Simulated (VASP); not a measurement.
# BAs (F-43m) in VASP: a series of runs, part 2 of 2

VASP 6.6.1.

## Step 3: Single point, PBE

File INCAR:

```
SYSTEM = BAs
PREC = Accurate
ENCUT = 500
EDIFF = 1E-6
ISMEAR = 0
SIGMA = 0.02
LREAL = .FALSE.
LASPH = .TRUE.
NELM = 120
ALGO = Normal
ISIF = 2
LWAVE = .FALSE.
LCHARG = .FALSE.
GGA = PE
NBANDS = 16
GGA_COMPAT = .FALSE.
```

File KPOINTS:

```
regular mesh
0
G
  8 6 8
  0 0 0
```

File POSCAR:

```
BAs
1.0
    3.4005398729      0.0000000000      0.0000000000
    0.0000000000      4.8090896735      0.0000000000
    0.0000000000      0.0000000000      3.4005398729
B As
2 2
Direct
    0.0000000000      0.0000000000      0.0000000000
    0.5000000000      0.5000000000      0.4999853000
    0.5000000000      0.2500000000      0.0000000000
    0.0000000000      0.7500000000      0.4999853000
```

Potentials or basis: VASP PAW PBE potentials, release 64 (B, As).

Run with:

```console
cat potpaw_PBE.64/B/POTCAR potpaw_PBE.64/As/POTCAR > POTCAR
mpirun -np 1 vasp_std > vasp.out
```

OUTCAR:

```text
SYSTEM = BAs
   PREC = Accurate
   ENCUT = 500
   EDIFF = 1E-6
   ISMEAR = 0
   LREAL = .FALSE.
   LASPH = .TRUE.
   NELM = 120
   ISIF = 2
   GGA = PE

 ion  position               nearest neighbor table
   1  0.000  0.000  0.000-   4 2.08   3 2.08   3 2.08   4 2.08
   2  0.500  0.500  0.500-   3 2.08   4 2.08   4 2.08   3 2.08
   3  0.500  0.250  0.000-   2 2.08   1 2.08   1 2.08   2 2.08
   4  0.000  0.750  0.500-   1 2.08   2 2.08   2 2.08   1 2.08

  LATTYP: Found a simple tetragonal cell.
 ALAT       =     3.4005398729
 C/A-ratio  =     1.4142135817

  Lattice vectors:

 A1 = (  -3.4005398729,   0.0000000000,   0.0000000000)
 A2 = (   0.0000000000,   0.0000000000,   3.4005398729)
 A3 = (   0.0000000000,   4.8090896735,   0.0000000000)

Analysis of symmetry for initial positions (statically):
=====================================================================
 Subroutine PRICEL returns:
 Original cell was already a primitive cell.

 Routine SETGRP: Setting up the symmetry group for a
 simple tetragonal supercell.

 Subroutine GETGRP returns: Found  4 space group operations
 (whereof  2 operations were pure point group operations)
 out of a pool of 16 trial point group operations.

The static configuration has the point symmetry C_1h.
 The point group associated with its full space group is C_2v.

Analysis of symmetry for dynamics (positions and initial velocities):
=====================================================================
 Subroutine PRICEL returns:
 Original cell was already a primitive cell.

 Routine SETGRP: Setting up the symmetry group for a
 simple tetragonal supercell.

 Subroutine GETGRP returns: Found  4 space group operations
 (whereof  2 operations were pure point group operations)
 out of a pool of 16 trial point group operations.

The dynamic configuration has the point symmetry C_1h.
 The point group associated with its full space group is C_2v.

 Subroutine INISYM returns: Found  4 space group operations
 (whereof  2 operations are pure point group operations),
 and found     1 'primitive' translations

----------------------------------------------------------------------------------------

                                     Primitive cell

  volume of cell :      55.6107

  direct lattice vectors                    reciprocal lattice vectors
     3.400539873  0.000000000  0.000000000     0.294070953  0.000000000  0.000000000
     0.000000000  4.809089673  0.000000000     0.000000000  0.207939562  0.000000000
     0.000000000  0.000000000  3.400539873     0.000000000  0.000000000  0.294070953

  length of vectors
     3.400539873  4.809089673  3.400539873     0.294070953  0.207939562  0.294070953

  position of ions in fractional coordinates (direct lattice)
     0.000000000  0.000000000  0.000000000
     0.500000000  0.500000000  0.499985300
     0.500000000  0.250000000  0.000000000
     0.000000000  0.750000000  0.499985300

  ion indices of the primitive-cell ions
   primitive index   ion index
                 1           1
                 2           2
                 3           3
                 4           4

----------------------------------------------------------------------------------------
[... 28 lines left out ...]
  0.125000  0.000000  0.000000      2.000000
  0.000000  0.000000 -0.125000      2.000000
  0.250000  0.000000  0.000000      2.000000
  0.000000  0.000000 -0.250000      2.000000
  0.375000  0.000000  0.000000      2.000000
[... 16 lines left out ...]
  0.000000  0.333333 -0.250000      4.000000
  0.375000  0.333333  0.000000      4.000000
 [... further k-points ...]
   k-points           NKPTS =    100   k-points in BZ     NKDIM =    100   number of bands    NBANDS=     16
   number of dos      NEDOS =    301   number of ions     NIONS =      4
   total plane-waves  NPLWV =  28224
   dimension x,y,z NGX =    28 NGY =   36 NGZ =   28
   dimension x,y,z NGXF=    56 NGYF=   72 NGZF=   56
   ions per type =               2   2
   NGX,Y,Z   is equivalent  to a cutoff of  13.69, 12.44, 13.69 a.u.
   NGXF,Y,Z  is equivalent  to a cutoff of  27.38, 24.89, 27.38 a.u.
 SYSTEM =  BAs
   PREC   = accura    normal or accurate (medium, high low for compatibility)
   ISTART =      0    job   : 0-new  1-cont  2-samecut
   ICHARG =      2    charge: 1-file 2-atom 10-const
   ISPIN  =      1    spin polarized calculation?
   LNONCOLLINEAR =      F non collinear calculations
   LSORBIT =      F    spin-orbit coupling
   LASPH  =      T    aspherical Exc in radial PAW
   ENCUT  =  500.0 eV  36.75 Ry    6.06 a.u.   6.20  8.77  6.20*2*pi/ulx,y,z
   NELM   =    120;   NELMIN=  2; NELMDL= -5     # of ELM steps
   EDIFF  = 0.1E-05   stopping-criterion for ELM
   LREAL  =      F    real-space projection
   EDIFFG = 0.1E-04   stopping-criterion for IOM
   NSW    =      0    number of steps for IOM
   IBRION =     -1    ionic relax: 0-MD 1-quasi-New 2-CG
   NFREE  =      0    steps in history (QN), initial steepest desc. (CG)
   ISIF   =      2    stress and relaxation
   ISYM   =      2    0-nonsym 1-usesym 2-fastsym
   POTIM  = 0.5000    time-step for ionic-motion
   TEBEG  =    0.0;   TEEND  =   0.0 temperature during run
   PSTRESS=    0.0 pullay stress
   NELECT =      16.0000    total number of electrons
   NUPDOWN=      -1.0000    fix difference up-down
   EMIN   =  10.00;   EMAX   =-10.00  energy-range for DOS
   EFERMI =   0.00;   METHOD = LEGACY
   ISMEAR =     0;   SIGMA  =   0.02  broadening in eV -4-tet -1-fermi 0-gaus
   EFERMI_NEDOS =   21; number of points for ismear=-14 and -15
   IALGO  =     38    algorithm
   IMIX   =      4    mixing-type and parameters
     AMIX     =   0.40;   BMIX     =  1.00
     AMIX_MAG =   1.60;   BMIX_MAG =  1.00
  volume/ion in A,a.u.               =      13.90        93.82
  Fermi-wavevector in a.u.,A,eV,Ry     =   1.080758  2.042337 15.892132  1.168039
  Thomas-Fermi vector in A             =   2.216758
   LORBIT       =      0    0 simple, 1 ext, 2 COOP (PROOUT), +10 PAW based schemes
   GGA     = PE    functional components
   LHFCALC =     F    Hartree Fock is set to
   AEXX    =    0.0000 exact exchange contribution
   IVDW    =     0    specifies the selected vdW correction
   LEPSILON=     F    determine dielectric tensor
   LRPA    =     F    only Hartree local field effects (RPA)
 non-spin polarized calculation
 Gauss-broadening in eV      SIGMA  =   0.02
  energy-cutoff  :      500.00
  volume of cell :       55.61
 maximum number of plane-waves:      1436
 NGX is ok and might be reduce to    28

 number of electron      16.0000001 magnetization

 Free energy of the ion-electron system (eV)
  ---------------------------------------------------
  ext. energy  EPLUGINS =         0.00000000
  ---------------------------------------------------
  free energy    TOTEN  =       -22.82533641 eV

  energy without entropy =      -22.82533641  energy(sigma->0) =      -22.82533641

 E-fermi :   6.0260     XC(G=0): -10.4974

 val. band max:        5.9066657059   @ k =   0.0000   0.0000   0.0000
 cond. band min:       7.1107141225   @ k =   0.0000   0.1667   0.0000
 fundamental gap:      1.2040484166
 Fermi energy:         6.0259649683

 k-point     1 :       0.0000    0.0000    0.0000
  band No.  band energies     occupation
      1      -9.3130      2.00000
      2      -5.2282      2.00000
      3      -2.5125      2.00000
      4       1.9098      2.00000
      5       1.9098      2.00000
      6       5.9066      2.00000
[... 433 lines left out ...]
      3      -2.4338      2.00000
      4      -1.2554      2.00000
      5       2.5342      2.00000
      6       3.5556      2.00000
[... 8 lines left out ...]
     15      14.6143      0.00000
     16      14.7175      0.00000

 [... further k-points ...]

------------------------ aborting loop because EDIFF is reached ----------------------------------------

  FORCE on cell =-STRESS in cart. coord.  units (eV):
  Direction    XX          YY          ZZ          XY          YZ          ZX
  --------------------------------------------------------------------------------------
  -------------------------------------------------------------------------------------
  Total        0.2200505      0.2048202      0.2200515      0.0000000      0.0000000      0.0000000
  in kB        6.3397811      5.9009887      6.3398111      0.0000000      0.0000000      0.0000000
  external PRESSURE =       6.1935270 kB  Pullay stress =       0.0000000 kB

 VOLUME and BASIS-vectors are now :
 -----------------------------------------------------------------------------
  energy-cutoff  :      500.00
  volume of cell :       55.61
      direct lattice vectors                 reciprocal lattice vectors
     3.400539873  0.000000000  0.000000000     0.294070953  0.000000000  0.000000000
     0.000000000  4.809089673  0.000000000     0.000000000  0.207939562  0.000000000
     0.000000000  0.000000000  3.400539873     0.000000000  0.000000000  0.294070953

 POSITION                                       TOTAL-FORCE (eV/Angst)
 -----------------------------------------------------------------------------------
      0.00000      0.00000      0.00000         0.000000      0.000000     -0.000586
      1.70027      2.40454      1.70022         0.000000      0.000000      0.000586
      1.70027      1.20227      0.00000         0.000000     -0.000000     -0.000656
      0.00000      3.60682      1.70022         0.000000     -0.000000      0.000656
 -----------------------------------------------------------------------------------
    total drift:                                0.000000      0.000000     -0.000000

  FREE ENERGIE OF THE ION-ELECTRON SYSTEM (eV)
  ---------------------------------------------------
  free  energy   TOTEN  =       -22.8253364101 eV

  energy  without entropy=      -22.8253364101  energy(sigma->0) =      -22.82533641
```

Run time: 53 s. Hardware: 1 thread of Intel Xeon 8259CL, shared host; peak memory 0.22 GiB.

What came out:

```yaml
Free_energy: -22.8253 eV
Pressure: 0.6 GPa
Band_gap_on_the_k_mesh: 1.20 eV
```

A k mesh can miss the band edges.

## Step 4: Single point, PBE

File INCAR:

```
ALGO = Normal
EDIFF = 1E-6
ENCUT = 500
GGA = PE
GGA_COMPAT = False
ISIF = 2
ISMEAR = 0
LASPH = True
LCHARG = False
LREAL = False
LWAVE = False
NBANDS = 16
NELM = 120
PREC = Accurate
SIGMA = 0.1
```

File KPOINTS:

```
k-points
0
Gamma
  6 4 6
```

File POSCAR:

```
BAs
1.0
    3.4005398741      0.0000000000      0.0000000000
    0.0000000000      4.8090896753      0.0000000000
    0.0000000000      0.0000000000      3.4005398741
B As
2 2
Direct
    0.0000000000      0.0000000000      0.0000000000
    0.5000000000      0.5000000000      0.4999853000
    0.5000000000      0.2500000000      0.0000000000
    0.0000000000      0.7500000000      0.4999853000
```

Run with:

```console
cat potpaw_PBE.64/B/POTCAR potpaw_PBE.64/As/POTCAR > POTCAR
mpirun -np 1 vasp_std > vasp.out
```

Wall time 42 s (1 thread of Intel Xeon 8481C, shared host); peak memory 0.19 GiB.

It converged, with:

```yaml
Free_energy: -22.8133 eV
Pressure: 0.6 GPa
Band_gap_on_the_k_mesh: 1.21 eV
```

Levels at points of the mesh, in eV from the valence-band top:
```csv
k point,band 4,band 5,band 6,band 7,band 8,band 9,band 10,band 11,band 12,band 13
"(0.00, 0.00, 0.00)",-4.00,-4.00,0.00,0.00,0.00,1.45,1.46,3.25,3.25,3.25
"(0.50, 0.00, 0.00)",-6.57,-4.99,-4.99,-1.93,-1.93,3.47,3.47,6.04,6.04,6.87
"(0.00, 0.00, 0.50)",-6.57,-4.99,-4.99,-1.93,-1.93,3.47,3.47,6.04,6.04,6.87
"(0.00, 0.50, 0.00)",-4.09,-2.65,-2.65,-2.65,-2.65,1.66,1.66,4.48,4.48,7.29
"(0.50, 0.50, 0.00)",-8.64,-1.79,-1.79,-1.79,-1.79,2.58,2.58,4.76,4.76,4.76
"(0.00, 0.50, 0.50)",-8.64,-1.79,-1.79,-1.79,-1.79,2.58,2.58,4.76,4.76,4.76
"(0.50, 0.00, 0.50)",-8.42,-4.00,-4.00,-4.00,-4.00,1.45,1.45,1.46,1.46,11.18
"(0.50, 0.50, 0.50)",-7.97,-5.37,-5.37,-5.08,-5.08,5.24,5.24,5.83,5.83,6.76
```

A k mesh can miss the band edges.

## Step 5: Single point, PBE

File INCAR:

```
SYSTEM = BAs
PREC = Accurate
ENCUT = 500
EDIFF = 1E-6
ISMEAR = 0
SIGMA = 0.02
LREAL = .FALSE.
LASPH = .TRUE.
NELM = 120
ALGO = Normal
ISIF = 2
LWAVE = .FALSE.
LCHARG = .FALSE.
GGA = PE
NBANDS = 16
GGA_COMPAT = .FALSE.
```

File KPOINTS:

```
regular mesh
0
G
  8 6 8
  0 0 0
```

POSCAR is that of step 4.

Potentials or basis: VASP PAW PBE potentials, release 64 (B, As).

Run with:

```console
cat potpaw_PBE.64/B/POTCAR potpaw_PBE.64/As/POTCAR > POTCAR
mpirun -np 1 vasp_std > vasp.out
```

OUTCAR:

```text
SYSTEM = BAs
   PREC = Accurate
   ENCUT = 500
   EDIFF = 1E-6
   ISMEAR = 0
   LREAL = .FALSE.
   LASPH = .TRUE.
   NELM = 120
   ISIF = 2
   GGA = PE

 ion  position               nearest neighbor table
   1  0.000  0.000  0.000-   4 2.08   3 2.08   3 2.08   4 2.08
   2  0.500  0.500  0.500-   3 2.08   4 2.08   4 2.08   3 2.08
   3  0.500  0.250  0.000-   2 2.08   1 2.08   1 2.08   2 2.08
   4  0.000  0.750  0.500-   1 2.08   2 2.08   2 2.08   1 2.08

  LATTYP: Found a simple tetragonal cell.
 ALAT       =     3.4005398741
 C/A-ratio  =     1.4142135818

  Lattice vectors:

 A1 = (  -3.4005398741,   0.0000000000,   0.0000000000)
 A2 = (   0.0000000000,   0.0000000000,   3.4005398741)
 A3 = (   0.0000000000,   4.8090896753,   0.0000000000)

Analysis of symmetry for initial positions (statically):
=====================================================================
 Subroutine PRICEL returns:
 Original cell was already a primitive cell.

 Routine SETGRP: Setting up the symmetry group for a
 simple tetragonal supercell.

 Subroutine GETGRP returns: Found  4 space group operations
 (whereof  2 operations were pure point group operations)
 out of a pool of 16 trial point group operations.

The static configuration has the point symmetry C_1h.
 The point group associated with its full space group is C_2v.

Analysis of symmetry for dynamics (positions and initial velocities):
=====================================================================
 Subroutine PRICEL returns:
 Original cell was already a primitive cell.

 Routine SETGRP: Setting up the symmetry group for a
 simple tetragonal supercell.

 Subroutine GETGRP returns: Found  4 space group operations
 (whereof  2 operations were pure point group operations)
 out of a pool of 16 trial point group operations.

The dynamic configuration has the point symmetry C_1h.
 The point group associated with its full space group is C_2v.

[... 123 lines left out ...]
  volume/ion in A,a.u.               =      13.90        93.82
  Fermi-wavevector in a.u.,A,eV,Ry     =   1.080758  2.042337 15.892132  1.168039
  Thomas-Fermi vector in A             =   2.216758
   LORBIT       =      0    0 simple, 1 ext, 2 COOP (PROOUT), +10 PAW based schemes
   GGA     = PE    functional components
   LHFCALC =     F    Hartree Fock is set to
   AEXX    =    0.0000 exact exchange contribution
   IVDW    =     0    specifies the selected vdW correction
   LEPSILON=     F    determine dielectric tensor
   LRPA    =     F    only Hartree local field effects (RPA)
 non-spin polarized calculation
 Gauss-broadening in eV      SIGMA  =   0.02
  energy-cutoff  :      500.00
  volume of cell :       55.61
 maximum number of plane-waves:      1436
 NGX is ok and might be reduce to    28

 number of electron      16.0000001 magnetization

 Free energy of the ion-electron system (eV)
  ---------------------------------------------------
  ext. energy  EPLUGINS =         0.00000000
  ---------------------------------------------------
  free energy    TOTEN  =       -22.82533641 eV

  energy without entropy =      -22.82533641  energy(sigma->0) =      -22.82533641

 E-fermi :   6.0260     XC(G=0): -10.4974

 val. band max:        5.9066656943   @ k =   0.0000   0.0000   0.0000
 cond. band min:       7.1107141121   @ k =   0.0000   0.1667   0.0000
 fundamental gap:      1.2040484179
 Fermi energy:         6.0259649547

 k-point     1 :       0.0000    0.0000    0.0000
  band No.  band energies     occupation
      1      -9.3130      2.00000
      2      -5.2282      2.00000
      3      -2.5125      2.00000
      4       1.9098      2.00000
      5       1.9098      2.00000
      6       5.9066      2.00000
[... 433 lines left out ...]
      3      -2.4338      2.00000
      4      -1.2554      2.00000
      5       2.5342      2.00000
      6       3.5556      2.00000
[... 8 lines left out ...]
     15      14.6143      0.00000
     16      14.7175      0.00000

 [... further k-points ...]

------------------------ aborting loop because EDIFF is reached ----------------------------------------

  FORCE on cell =-STRESS in cart. coord.  units (eV):
  Direction    XX          YY          ZZ          XY          YZ          ZX
  --------------------------------------------------------------------------------------
  -------------------------------------------------------------------------------------
  Total        0.2200504      0.2048202      0.2200515      0.0000000      0.0000000      0.0000000
  in kB        6.3397795      5.9009871      6.3398096      0.0000000      0.0000000      0.0000000
  external PRESSURE =       6.1935254 kB  Pullay stress =       0.0000000 kB

 VOLUME and BASIS-vectors are now :
 -----------------------------------------------------------------------------
  energy-cutoff  :      500.00
  volume of cell :       55.61
      direct lattice vectors                 reciprocal lattice vectors
     3.400539874  0.000000000  0.000000000     0.294070953  0.000000000  0.000000000
     0.000000000  4.809089675  0.000000000     0.000000000  0.207939562  0.000000000
     0.000000000  0.000000000  3.400539874     0.000000000  0.000000000  0.294070953

 POSITION                                       TOTAL-FORCE (eV/Angst)
 -----------------------------------------------------------------------------------
      0.00000      0.00000      0.00000         0.000000      0.000000     -0.000586
      1.70027      2.40454      1.70022         0.000000      0.000000      0.000586
      1.70027      1.20227      0.00000         0.000000     -0.000000     -0.000656
      0.00000      3.60682      1.70022         0.000000     -0.000000      0.000656
 -----------------------------------------------------------------------------------
    total drift:                                0.000000      0.000000     -0.000000

  FREE ENERGIE OF THE ION-ELECTRON SYSTEM (eV)
  ---------------------------------------------------
  free  energy   TOTEN  =       -22.8253364103 eV

  energy  without entropy=      -22.8253364103  energy(sigma->0) =      -22.82533641
```

OSZICAR:

```text
N       E                     dE             d eps       ncg     rms          rms(c)
DAV:   1     0.377369855451E+02    0.37737E+02   -0.66346E+03  3200   0.856E+02
DAV:   2    -0.214003746940E+02   -0.59137E+02   -0.53717E+02  4560   0.143E+02
DAV:   3    -0.240151315101E+02   -0.26148E+01   -0.26006E+01  3992   0.296E+01
DAV:   4    -0.240274474511E+02   -0.12316E-01   -0.12314E-01  3848   0.234E+00
DAV:   5    -0.240275053827E+02   -0.57932E-04   -0.57931E-04  4008   0.159E-01    0.678E+00
DAV:   6    -0.229411278907E+02    0.10864E+01   -0.11300E+00  3840   0.681E+00    0.335E+00
DAV:   7    -0.228385442621E+02    0.10258E+00   -0.32840E-01  4064   0.318E+00    0.133E+00
DAV:   8    -0.228249181145E+02    0.13626E-01   -0.30342E-02  3552   0.112E+00    0.171E-01
DAV:   9    -0.228249811419E+02   -0.63027E-04   -0.21561E-03  3712   0.320E-01    0.696E-02
DAV:  10    -0.228253084112E+02   -0.32727E-03   -0.54716E-04  3864   0.130E-01    0.250E-02
DAV:  11    -0.228253370887E+02   -0.28677E-04   -0.37618E-05  3968   0.391E-02    0.140E-02
DAV:  12    -0.228253364103E+02    0.67842E-06   -0.47305E-06  3520   0.123E-02
   1 F= -.22825336E+02 E0= -.22825336E+02  d E =-.306759E-19
```

Run time: 64 s. Hardware: 1 thread of Intel Xeon 8481C, shared host; peak memory 0.22 GiB.

Results:

```
Free energy            : -22.8253 eV
Pressure               : 0.6 GPa
Band gap on the k mesh : 1.20 eV
```

Levels at points of the mesh, in eV from the valence-band top:
```
           k point  band 6  band 7  band 8  band 9  band 10  band 11
(0.00, 0.00, 0.00)    0.00    0.00    0.00    1.45     1.46     3.25
(0.50, 0.00, 0.00)   -4.99   -1.93   -1.93    3.47     3.47     6.04
(0.00, 0.00, 0.50)   -4.99   -1.93   -1.93    3.47     3.47     6.04
(0.00, 0.50, 0.00)   -2.65   -2.65   -2.65    1.66     1.66     4.48
(0.50, 0.50, 0.00)   -1.79   -1.79   -1.79    2.58     2.58     4.76
(0.00, 0.50, 0.50)   -1.79   -1.79   -1.79    2.58     2.58     4.76
(0.50, 0.00, 0.50)   -4.00   -4.00   -4.00    1.45     1.45     1.46
(0.50, 0.50, 0.50)   -5.37   -5.08   -5.08    5.24     5.24     5.83
```

A k mesh can miss the band edges.
